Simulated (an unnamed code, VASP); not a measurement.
## Two plane-wave programs on Cu2O

File INCAR:

```
PREC = Accurate ; ENCUT = 600
EDIFF = 1E-6 ; ISMEAR = 0
SIGMA = 0.05 ; LREAL = False
LASPH = True ; NELM = 120
ALGO = Normal ; ISIF = 2
LWAVE = False ; LCHARG = False
GGA = PE ; NBANDS = 37
GGA_COMPAT = False
```

KPOINTS

```
regular mesh
0
Gamma
  8 8 8
```

POSCAR

```
Cu2O
1.0
    4.2982410474      0.0000000000      0.0000000000
    0.0000000000      4.1263114055      0.0000000000
    0.0000000000      0.0000000000      4.2982410474
Cu O
4 2
Direct
    0.2500000000      0.2500000000      0.2500000000
    0.2500000000      0.7500000000      0.7500000000
    0.7500000000      0.7500000000      0.2500000000
    0.7500000000      0.2500000000      0.7500000000
    0.0000000000      0.0000000000      0.0000000000
    0.5000000000      0.5000000000      0.5000000000
```

Input for the unnamed code:

```yaml
crystal:
  lattice:
    - [4.2982410474, 0.0, 0.0]
    - [0.0, 4.1263114055, 0.0]
    - [0.0, 0.0, 4.2982410474]
  atoms:
    - { symbol: Cu, position: [0.25, 0.25, 0.25] }
    - { symbol: Cu, position: [0.25, 0.75, 0.75] }
    - { symbol: Cu, position: [0.75, 0.75, 0.25] }
    - { symbol: Cu, position: [0.75, 0.25, 0.75] }
    - { symbol: O, position: [0.0, 0.0, 0.0] }
    - { symbol: O, position: [0.5, 0.5, 0.5] }
basis:
  ecutwfc: 420
kpoints:
  mp_grid: { grid: [8, 8, 8] }
hamiltonian:
  xc: pbe
scf:
  occupations: { method: gaussian, width: 0.05 }
output:
  forces: true
  stress: true
  eigenvalues: true
```

Change from the starting cell: strain -0.0400 x Voigt [0, 1, 0, 0, 0, 0], atoms carried along.

Alike in both runs: task single point; functional PBE; k mesh 8 × 8 × 8; occupations gaussian, width 0.05 eV; no spin polarisation.

```csv
,VASP,unnamed code
version,VASP 6.6.1,unnamed code
potentials or method,"VASP PAW PBE potentials, release 64 (Cu, O)","scalar-relativistic, plane waves, PAW"
plane-wave cutoff (eV),600,420
valence electrons in the cell,56,88
```

The unnamed code gave:

* gap on the k mesh at the Fermi level (eV): 0.50
* least direct gap on the mesh (eV): 0.50
* pressure (GPa): 5.0
* traceless stress, the component that is largest in VASP (GPa): 0.38

Task: What did VASP give for the same quantities?

Result: gap on the k mesh at the Fermi level (eV): 0.50; least direct gap on the mesh (eV): 0.50; pressure (GPa): 5.9; traceless stress, the component that is largest in VASP (GPa): 0.34.

With one functional, cell and mesh, what is left measures potentials, basis and numerics. VASP's potentials hold 56 valence electrons a cell and the unnamed code's 88, so a difference there can come from the potentials and not from the codes.

How long it took:

- unnamed code: 42 s of wall time on 1 thread of an Intel Xeon at 2.5 GHz (Skylake/Cascade Lake), started by `dft run input.yaml --threads 1 --pin off --max-ram 2560MiB --backend cpu --events-out ev --progress --plain --runs-dir out`.

Each run was timed once on a host shared with other jobs, which can slow it. A time includes anything else that the run computed. The unnamed code was a development build.
